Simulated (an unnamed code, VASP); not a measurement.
One calculation of FeO, two programs

```
CELL_PARAMETERS angstrom
-1.60210 1.60210 2.08339
1.60210 -1.60210 2.08339
3.20421 3.20421 -4.16678
ATOMIC_POSITIONS crystal
Fe 0.00000 0.00000 0.00000
Fe 0.00000 0.00000 0.50000
O 0.50000 0.50000 0.00000
O 0.50000 0.50000 0.50000
```

Alike in both runs: task single point; functional PBE; k mesh 8 × 8 × 8; occupations fermi-dirac, width 0.05 eV; no spin polarisation; Hubbard terms Fe d U = 4.0 eV.

|  | VASP | unnamed code |
| --- | --- | --- |
| version | VASP 6.6.1 | unnamed code |
| potentials or method | VASP PAW PBE potentials, release 64 (Fe, O), cutoff 600 eV | all-electron LAPW, scalar-relativistic |

```tsv
	VASP	unnamed code	unnamed code less VASP
gap on the k mesh at the Fermi level (eV)	1.67	1.74	+0.064
least direct gap on the mesh (eV)	2.05	2.23	+0.181
pressure (GPa)	-23.0	-23.2	-0.20
traceless stress, the component that is largest in VASP (GPa)	11.55	11.28	-0.263
```

The programs project onto different local orbitals, so the same U acts differently, and such runs can settle in different states. The unnamed code ran all-electron here, and VASP with PAW potentials.

Noted on the unnamed code's run: U is the effective U less J, on atomic orbitals that reach past the spheres.

Run times:

- unnamed code: 43 s of wall time on 4 threads of an AMD EPYC (Zen 3), started by `dft run input.yaml --threads 4 --pin off --max-ram 12288MiB --backend cpu --events-out ev --progress --plain --runs-dir out`.

Each run was timed once on a shared host, so it is rough. A time includes anything else that the run computed. The unnamed code was a development build.
